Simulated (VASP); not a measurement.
Input of a VASP 6.6.1 run:

The input INCAR:

```
SYSTEM = HfSi2
PREC = Accurate
ENCUT = 500
EDIFF = 1E-7
ISMEAR = 0
SIGMA = 0.1
LREAL = .FALSE.
LASPH = .TRUE.
NELM = 120
ALGO = Normal
ISIF = 4
LWAVE = .FALSE.
LCHARG = .FALSE.
GGA = PE
IBRION = 2
NSW = 50
EDIFFG = -0.01
GGA_COMPAT = .FALSE.
NELMIN = 4
```

Contents of KPOINTS:

```
regular mesh
0
G
  10 10 10
  0 0 0
```

The input POSCAR:

```
HfSi2
1.0
    1.8594990306     -7.3682423587      0.0000000000
    1.8594990306      7.3682423587      0.0000000000
    0.0000000000      0.0000000000      3.6960299409
Hf Si
2 4
Direct
    0.8945372356      0.1054627644      0.2500000000
    0.1054627644      0.8945372356      0.7500000000
    0.5542797321      0.4457202679      0.2500000000
    0.4457202679      0.5542797321      0.7500000000
    0.2502818290      0.7497181710      0.2500000000
    0.7497181710      0.2502818290      0.7500000000
```

Potentials or basis: VASP PAW PBE potentials, release 64 (Hf_pv, Si).

Command:

```console
$ cat potpaw_PBE.64/Hf_pv/POTCAR potpaw_PBE.64/Si/POTCAR > POTCAR
$ mpirun -np 1 vasp_std > vasp.out
```

(1) Predict the band gap on the k mesh.

Results:

(1) zero (bands 18 and 19 overlap by 0.84 eV).

Caveat: spin-orbit coupling is left out, which moves the levels of the heavy elements.

Timing: the PBE cell relaxation behind this (6 atoms in its input) took 42 min on one MPI rank of virtual AMD Turin. The host was shared, so the time is rough.
